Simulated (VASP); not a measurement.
# CoO (P-6m2) in VASP: single point with PBE+U

Aim: the single point of CoO with PBE+U.

All numbers are computed with VASP 6.6.1; they aren't measurements. Logs are shortened: lines on timing, memory, paths and dates and some standing lists are left out, and cuts for length are marked.

## 1. The cell of the first run

It takes space group P-6m2 (No. 187, hexagonal). Conventional cell: a = 2.856 Å, b = 2.856 Å, c = 2.788 Å, α = 90.00°, β = 90.00°, γ = 120.00°. Co (site symmetry -6m2) has 6 O at 2.16 Å and 8 Co at 2.79 to 2.86 Å within 2.9 Å. O (site symmetry -6m2) has 6 Co at 2.16 Å and 8 O at 2.79 to 2.86 Å within 2.9 Å.

## 2. Single point, PBE+U, collinear spin, antiferromagnetic start

INCAR reads:

```
SYSTEM = CoO
  PREC = Accurate
  ENCUT = 700
  EDIFF = 1E-6
  ISMEAR = 0
  SIGMA = 0.05
  LREAL = .FALSE.
  LASPH = .TRUE.
  NELM = 200
  ALGO = Normal
  ISIF = 2
  LWAVE = .FALSE.
  LCHARG = .FALSE.
  ISPIN = 2
  MAGMOM = 2 -2 0 0
  LORBIT = 11
  LMAXMIX = 4
  LDAU = .TRUE.
  LDAUTYPE = 2
  LDAUL = 2 -1
  LDAUU = 4 0
  LDAUJ = 0 0
  LDAUPRINT = 1
  GGA = PE
  NBANDS = 35
  GGA_COMPAT = .FALSE.
```

KPOINTS reads:

```
regular mesh
0
G
  7 4 7
  0 0 0
```

POSCAR reads:

```
CoO
1.0
    1.4281496200      2.4736276900      0.0000000000
   -4.2844488400      2.4736276900      0.0000000000
    0.0000000000      0.0000000000      2.7876065300
Co O
2 2
Direct
    0.0000000000      0.0000000000      0.0000000000
    0.5000000000      0.5000000000      0.0000000000
    0.5000000000      0.8333333333      0.5000000000
    0.0000000000      0.3333333333      0.5000000000
```

Potentials or basis: VASP PAW PBE potentials, release 64 (Co_sv, O).

Launch:

```sh
> cat potpaw_PBE.64/Co_sv/POTCAR potpaw_PBE.64/O/POTCAR > POTCAR
> mpirun -np 1 vasp_std > vasp.out
```

OUTCAR:

```text
SYSTEM = CoO
   PREC = Accurate
   ENCUT = 700
   EDIFF = 1E-6
   ISMEAR = 0
   LREAL = .FALSE.
   LASPH = .TRUE.
   NELM = 200
   ISIF = 2
   ISPIN = 2
   LORBIT = 11
   GGA = PE

 ion  position               nearest neighbor table
   1  0.000  0.000  0.000-   3 2.16   3 2.16   4 2.16   4 2.16   3 2.16   3 2.16
   2  0.500  0.500  0.000-   4 2.16   4 2.16   3 2.16   3 2.16   4 2.16   4 2.16
   3  0.500  0.833  0.500-   1 2.16   1 2.16   2 2.16   2 2.16   1 2.16   1 2.16
   4  0.000  0.333  0.500-   2 2.16   2 2.16   1 2.16   1 2.16   2 2.16   2 2.16

  LATTYP: Found a simple orthorhombic cell.
 ALAT       =     2.7876065300
 B/A-ratio  =     1.0246421790
 C/A-ratio  =     1.7747323119

  Lattice vectors:

 A1 = (   0.0000000000,   0.0000000000,   2.7876065300)
 A2 = (   1.4281496200,   2.4736276900,   0.0000000000)
 A3 = (  -4.2844488400,   2.4736276900,   0.0000000000)

Analysis of symmetry for initial positions (statically):
=====================================================================
 Subroutine PRICEL returns following result:

  LATTYP: Found a hexagonal cell.
 ALAT       =     2.8562992290
 C/A-ratio  =     0.9759504542
[... 12 lines left out ...]
 Subroutine GETGRP returns: Found  4 space group operations
 (whereof  4 operations were pure point group operations)
 out of a pool of  8 trial point group operations.

The static configuration has the point symmetry C_2v.

Analysis of symmetry for dynamics (positions and initial velocities):
=====================================================================
 Subroutine PRICEL returns following result:

  LATTYP: Found a hexagonal cell.
 ALAT       =     2.8562992290
 C/A-ratio  =     0.9759504542
[... 12 lines left out ...]
 Subroutine GETGRP returns: Found  4 space group operations
 (whereof  4 operations were pure point group operations)
 out of a pool of  8 trial point group operations.

The dynamic configuration has the point symmetry C_2v.

Analysis of structural, dynamic, and magnetic symmetry:
=====================================================================
 Subroutine PRICEL returns following result:

  LATTYP: Found a hexagonal cell.
 ALAT       =     2.8562992290
 C/A-ratio  =     0.9759504542
[... 12 lines left out ...]
 Subroutine GETGRP returns: Found  4 space group operations
 (whereof  4 operations were pure point group operations)
 out of a pool of  8 trial point group operations.

The overall configuration has the point symmetry C_2v.

 Subroutine INISYM returns: Found  4 space group operations
 (whereof  4 operations are pure point group operations),
 and found     2 'primitive' translations

----------------------------------------------------------------------------------------

                                     Primitive cell

  volume of cell :      19.6956

  direct lattice vectors                    reciprocal lattice vectors
    -1.428149620 -2.473627690  0.000000000     0.000000000 -0.404264556  0.000000000
     2.856299230  0.000000000  0.000000000     0.350103375 -0.202132279  0.000000000
     0.000000000  0.000000000  2.787606530     0.000000000  0.000000000  0.358730685

  length of vectors
     2.856299229  2.856299230  2.787606530     0.404264556  0.404264556  0.358730685

  position of ions in fractional coordinates (direct lattice)
     0.000000000  0.000000000  0.000000000
     0.666666667  0.333333333  0.500000000

  ion indices of the primitive-cell ions
   primitive index   ion index
                 1           1
[... 130 lines left out ...]
spin component  2

  0.2687 -0.0000 -0.0067  0.0000  0.3659
 -0.0000  0.0941 -0.0000  0.0005  0.0000
 -0.0067 -0.0000  0.9011  0.0000  0.0038
  0.0000  0.0005  0.0000  0.0935  0.0000
  0.3659  0.0000  0.0038  0.0000  0.6912

 occupancies and eigenvectors

  o =  0.0574  v =  0.0000  0.0000  0.0000  0.0000  0.0000  0.8660  0.0000  0.0091 -0.0000 -0.5000      0.0000  0.0000  0.0000  0.0000  0.0000  0.0000  0.0000  0.0000  0.0000  0.0000
  o =  0.0932  v =  0.0000  0.0000  0.0000  0.0000  0.0000 -0.0000  0.5000 -0.0000 -0.8660  0.0000      0.0000  0.0000  0.0000  0.0000  0.0000  0.0000  0.0000  0.0000  0.0000  0.0000
  o =  0.0944  v =  0.0000  0.0000  0.0000  0.0000  0.0000 -0.0000  0.8660 -0.0000  0.5000  0.0000      0.0000  0.0000  0.0000  0.0000  0.0000  0.0000  0.0000  0.0000  0.0000  0.0000
  o =  0.9012  v =  0.0000  0.0000  0.0000  0.0000  0.0000  0.0079 -0.0000 -1.0000  0.0000 -0.0046      0.0000  0.0000  0.0000  0.0000  0.0000  0.0000  0.0000  0.0000  0.0000  0.0000
  o =  0.9024  v =  0.0000  0.0000  0.0000  0.0000  0.0000 -0.5000 -0.0000  0.0000 -0.0000 -0.8660      0.0000  0.0000  0.0000  0.0000  0.0000  0.0000  0.0000  0.0000  0.0000  0.0000
  o =  0.9166  v =  0.5000 -0.0000  0.0000  0.0000  0.8660  0.0000  0.0000  0.0000  0.0000  0.0000      0.0000  0.0000  0.0000  0.0000  0.0000  0.0000  0.0000  0.0000  0.0000  0.0000
  o =  0.9168  v =  0.1180 -0.0000 -0.9907  0.0000 -0.0681  0.0000  0.0000  0.0000  0.0000  0.0000      0.0000  0.0000  0.0000  0.0000  0.0000  0.0000  0.0000  0.0000  0.0000  0.0000
  o =  0.9276  v =  0.8579  0.0000  0.1363  0.0000 -0.4953  0.0000  0.0000  0.0000  0.0000  0.0000      0.0000  0.0000  0.0000  0.0000  0.0000  0.0000  0.0000  0.0000  0.0000  0.0000
  o =  0.9456  v =  0.0000 -0.5000  0.0000  0.8660 -0.0000  0.0000  0.0000  0.0000  0.0000  0.0000      0.0000  0.0000  0.0000  0.0000  0.0000  0.0000  0.0000  0.0000  0.0000  0.0000
  o =  0.9473  v = -0.0000  0.8660 -0.0000  0.5000  0.0000  0.0000  0.0000  0.0000  0.0000  0.0000      0.0000  0.0000  0.0000  0.0000  0.0000  0.0000  0.0000  0.0000  0.0000  0.0000

atom =   2  type =  1  l = 2

 onsite density matrix

spin component  1

  0.2687 -0.0000 -0.0067  0.0000  0.3659
 -0.0000  0.0941 -0.0000  0.0005  0.0000
 -0.0067 -0.0000  0.9011  0.0000  0.0038
  0.0000  0.0005  0.0000  0.0935  0.0000
  0.3659  0.0000  0.0038  0.0000  0.6912

spin component  2

  0.9247  0.0000  0.0013  0.0000 -0.0047
  0.0000  0.9469 -0.0000  0.0008  0.0000
  0.0013 -0.0000  0.9170 -0.0000 -0.0007
  0.0000  0.0008 -0.0000  0.9460 -0.0000
 -0.0047  0.0000 -0.0007 -0.0000  0.9193

 occupancies and eigenvectors

  o =  0.0574  v =  0.8660  0.0000  0.0091  0.0000 -0.5000  0.0000  0.0000  0.0000  0.0000  0.0000      0.0000  0.0000  0.0000  0.0000  0.0000  0.0000  0.0000  0.0000  0.0000  0.0000
  o =  0.0932  v = -0.0000  0.5000 -0.0000 -0.8660  0.0000  0.0000  0.0000  0.0000  0.0000  0.0000      0.0000  0.0000  0.0000  0.0000  0.0000  0.0000  0.0000  0.0000  0.0000  0.0000
  o =  0.0944  v =  0.0000 -0.8660  0.0000 -0.5000 -0.0000  0.0000  0.0000  0.0000  0.0000  0.0000      0.0000  0.0000  0.0000  0.0000  0.0000  0.0000  0.0000  0.0000  0.0000  0.0000
  o =  0.9012  v =  0.0079 -0.0000 -1.0000 -0.0000 -0.0046  0.0000  0.0000  0.0000  0.0000  0.0000      0.0000  0.0000  0.0000  0.0000  0.0000  0.0000  0.0000  0.0000  0.0000  0.0000
  o =  0.9024  v = -0.5000 -0.0000  0.0000 -0.0000 -0.8660  0.0000  0.0000  0.0000  0.0000  0.0000      0.0000  0.0000  0.0000  0.0000  0.0000  0.0000  0.0000  0.0000  0.0000  0.0000
  o =  0.9166  v =  0.0000  0.0000  0.0000  0.0000  0.0000  0.5000 -0.0000  0.0000  0.0000  0.8660      0.0000  0.0000  0.0000  0.0000  0.0000  0.0000  0.0000  0.0000  0.0000  0.0000
  o =  0.9168  v =  0.0000  0.0000  0.0000  0.0000  0.0000  0.1180 -0.0000 -0.9907  0.0000 -0.0681      0.0000  0.0000  0.0000  0.0000  0.0000  0.0000  0.0000  0.0000  0.0000  0.0000
  o =  0.9276  v =  0.0000  0.0000  0.0000  0.0000  0.0000  0.8579  0.0000  0.1363 -0.0000 -0.4953      0.0000  0.0000  0.0000  0.0000  0.0000  0.0000  0.0000  0.0000  0.0000  0.0000
  o =  0.9456  v =  0.0000  0.0000  0.0000  0.0000  0.0000  0.0000 -0.5000  0.0000  0.8660 -0.0000      0.0000  0.0000  0.0000  0.0000  0.0000  0.0000  0.0000  0.0000  0.0000  0.0000
  o =  0.9473  v =  0.0000  0.0000  0.0000  0.0000  0.0000 -0.0000  0.8660 -0.0000  0.5000  0.0000      0.0000  0.0000  0.0000  0.0000  0.0000  0.0000  0.0000  0.0000  0.0000  0.0000

 number of electron      45.9999976 magnetization      -0.0000000

 Free energy of the ion-electron system (eV)
  ---------------------------------------------------
  ext. energy  EPLUGINS =         0.00000000
  ---------------------------------------------------
  free energy    TOTEN  =       -22.40708094 eV

  energy without entropy =      -22.40708094  energy(sigma->0) =      -22.40708094

 E-fermi :   8.5839     XC(G=0): -12.5335

 val. band max:        8.0853369662   @ k =   0.0000   0.0000   0.0000
 cond. band min:       9.3866736895   @ k =   0.0000   0.0000   0.0000
 fundamental gap:      1.3013367233
 Fermi energy:         8.5838592758

 spin component 1

 k-point     1 :       0.0000    0.0000    0.0000
  band No.  band energies     occupation
      1     -88.5394      1.00000
      2     -85.3268      1.00000
      3     -51.8829      1.00000
      4     -51.8246      1.00000
      5     -51.6668      1.00000
      6     -48.7215      1.00000
[... 1817 lines left out ...]
     34      24.7403      0.00000
     35      25.0065      0.00000

 [... further k-points ...]
[... 5 lines left out ...]
  --------------------------------------------------------------------------------------
  -------------------------------------------------------------------------------------
  Total        1.3317151      1.7290119     -2.4846334      0.3440692     -0.0000000      0.0000000
  in kB       54.1654549     70.3248916   -101.0586281     13.9944830     -0.0000000      0.0000000
  external PRESSURE =       7.8105728 kB  Pullay stress =       0.0000000 kB

 VOLUME and BASIS-vectors are now :
 -----------------------------------------------------------------------------
  energy-cutoff  :      700.00
  volume of cell :       39.39
      direct lattice vectors                 reciprocal lattice vectors
     1.428149620  2.473627690  0.000000000     0.175051687  0.303198417  0.000000000
    -4.284448840  2.473627690  0.000000000    -0.175051687  0.101066139  0.000000000
     0.000000000  0.000000000  2.787606530     0.000000000  0.000000000  0.358730685

 POSITION                                       TOTAL-FORCE (eV/Angst)
 -----------------------------------------------------------------------------------
      0.00000      0.00000      0.00000         0.177972     -0.102752     -0.000000
     -1.42815      2.47363      0.00000         0.177972     -0.102752      0.000000
     -2.85630      3.29817      1.39380        -0.177972      0.102752     -0.000000
     -1.42815      0.82454      1.39380        -0.177972      0.102752     -0.000000
 -----------------------------------------------------------------------------------
    total drift:                               -0.000515      0.000297      0.000000

  FREE ENERGIE OF THE ION-ELECTRON SYSTEM (eV)
  ---------------------------------------------------
  free  energy   TOTEN  =       -22.4070809413 eV

  energy  without entropy=      -22.4070809413  energy(sigma->0) =      -22.40708094

 total charge

# of ion       s       p       d       tot
------------------------------------------
    1        2.148   6.067   6.677  14.892
    2        2.148   6.067   6.677  14.892
    3        1.556   3.434   0.000   4.990
    4        1.556   3.434   0.000   4.990
--------------------------------------------------
tot          7.407  19.003  13.354  39.765

 magnetization (x)

# of ion       s       p       d       tot
------------------------------------------
    1        0.007   0.008   2.600   2.615
    2       -0.007  -0.008  -2.600  -2.615
    3        0.006   0.078   0.000   0.084
    4       -0.006  -0.078   0.000  -0.084
--------------------------------------------------
tot          0.000   0.000   0.000   0.000
```

Run time: 7.1 min. Hardware: 1 thread of AMD EPYC 7R43 (Zen 3), shared host; peak memory 0.27 GiB.

What came out:

```yaml
Free_energy: -22.4071 eV
Pressure: 0.8 GPa
Largest_force: 0.206 eV/Å
Band_gap_on_the_k_mesh: 1.30 eV
Net_moment: 0.00 μB per cell
Site_moments: Co +2.62, -2.62; O +0.08, -0.08 μB
Valence_electrons_inside_the_program's_atomic_spheres: Co 14.89; O 4.99
```

Forces in eV/Å, atoms in the order of the input:
```
Co   0.178 -0.103  0.000
Co   0.178 -0.103  0.000
O   -0.178  0.103  0.000
O   -0.178  0.103  0.000
```

Levels at points of the mesh, in eV from the valence-band top:
Spin up:
```tsv
k point	band 20	band 21	band 22	band 23	band 24	band 25	band 26	band 27
(0.00, 0.00, 0.00)	-1.70	-1.43	-1.34	0.00	1.30	2.46	2.70	3.29
(0.00, 0.50, 0.00)	-2.34	-1.19	-1.12	-0.36	2.28	2.70	3.25	3.76
```
Spin down:
| k point | band 21 | band 22 | band 23 | band 24 | band 25 | band 26 |
| --- | --- | --- | --- | --- | --- | --- |
| (0.00, 0.00, 0.00) | -1.43 | -1.34 | 0.00 | 1.30 | 2.46 | 2.70 |
| (0.00, 0.50, 0.00) | -1.19 | -1.12 | -0.36 | 2.28 | 2.70 | 3.25 |

Eigenvalues of the final occupation matrices:
| site | spin | trace | eigenvalues |
| --- | --- | --- | --- |
| site 1 d | 1 | 4.65 | 0.92 0.92 0.93 0.95 0.95 |
| site 1 d | 2 | 2.05 | 0.06 0.09 0.09 0.90 0.90 |
| site 2 d | 1 | 2.05 | 0.06 0.09 0.09 0.90 0.90 |
| site 2 d | 2 | 4.65 | 0.92 0.92 0.93 0.95 0.95 |

Caveat: the stress differs along the axes, from -10 to 7 GPa. A k mesh can miss the band edges.
